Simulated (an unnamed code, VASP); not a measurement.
## Two plane-wave programs on RuCl

```xyz
2
Lattice="1.4841 0.8568 3.8805 -1.4841 0.8568 3.8805 0.0000 -1.7137 3.8805" Properties=species:S:1:pos:R:3 pbc="T T T"
Ru    0.0000    0.0000    0.0000
Cl    0.0000    0.0000    5.8207
```

Change from the starting cell: species swapped into the CuRh type (R-3m, No. 166).

Alike in both runs: functional PBE; k mesh 24 × 24 × 24; occupations gaussian, width 0.1 eV; no spin polarisation.

The unnamed code relaxed the structure, and its values are those at the end. VASP's run is a single point on that final structure, the one shown.

|  | VASP | unnamed code |
| --- | --- | --- |
| version | VASP 6.6.1 | unnamed code |
| potentials or method | VASP PAW PBE potentials, release 64 (Ru_pv, Cl) | scalar-relativistic, plane waves, PAW |
| plane-wave cutoff (eV) | 520 | 420 |
| valence electrons in the cell | 21 | 23 |

VASP gave:

| Quantity | Value |
| --- | --- |
| gap on the k mesh at the Fermi level (eV) | none |
| pressure (GPa) | 0.1 |

Problem. Which values does the unnamed code return?

Solution. gap on the k mesh at the Fermi level (eV): none; pressure (GPa): 0.0.

A gap of «none» marks a metal or a gap that the smearing closes. VASP's potentials hold 21 valence electrons a cell and the unnamed code's 23, so a difference there can come from the potentials and not from the codes.

Run times:

- unnamed code: 164 s of wall time on 1 thread of an Intel Xeon Platinum 8259CL (Skylake/Cascade Lake), started by `dft run input.yaml --threads 1 --pin off --max-ram 2560MiB --backend cpu --events-out ev --progress --plain --runs-dir out`.

Each run was timed once on a host shared with other jobs, which can slow it. The unnamed code's time covers its whole relaxation, of 4 steps. The unnamed code was a development build.
